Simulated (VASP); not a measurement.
Here is a VASP 6.6.1 calculation.

INCAR

```
PREC     = Accurate       # precision mode
ENCUT    = 500            # plane-wave cutoff, eV
EDIFF    = 1E-6           # SCF threshold, eV
ISMEAR   = -1             # smearing method
SIGMA    = 0.1            # smearing width, eV
LREAL    = F              # projectors in reciprocal space
LASPH    = T              # aspherical terms in the spheres
NELM     = 120            # most SCF steps
ALGO     = Normal         # electronic algorithm
ISIF     = 2              # what is computed and relaxed
LWAVE    = F              # write WAVECAR
LCHARG   = F              # write CHGCAR
GGA      = PS             # functional
NBANDS   = 12             # bands
GGA_COMPAT= F
```

Contents of KPOINTS:

```
regular mesh
0
Gamma
  19 19 18
```

File POSCAR:

```
Ta
1.0
    2.2771407427      0.0000000000      0.0000000000
   -1.1385703713      1.9720617312      0.0000000000
    0.0000000000      0.0000000000      2.1499413089
Ta
1
Direct
    0.0000000000      0.0000000000      0.0000000000
```

Potentials or basis: VASP PAW PBE potentials, release 64 (Ta_pv).

Run with:

```bash
$ cat potpaw_PBE.64/Ta_pv/POTCAR > POTCAR
$ mpirun -np 1 vasp_std > vasp.out
```

(1) Estimate the band gap on the k mesh.

(2) Predict the pressure.

Results:

(1) zero (an odd number of electrons rules out a gap without spin polarisation).

(2) 452.8 GPa.

Caveat: the cell stands under pressure; the PAW data sets were made with another functional, which shifts forces and pressure a little; spin-orbit coupling is left out, which moves the levels of the heavy elements.

Run time: the PBEsol single point behind this took 34 s on one MPI rank of Intel Xeon 8481C. The host was shared with other jobs.
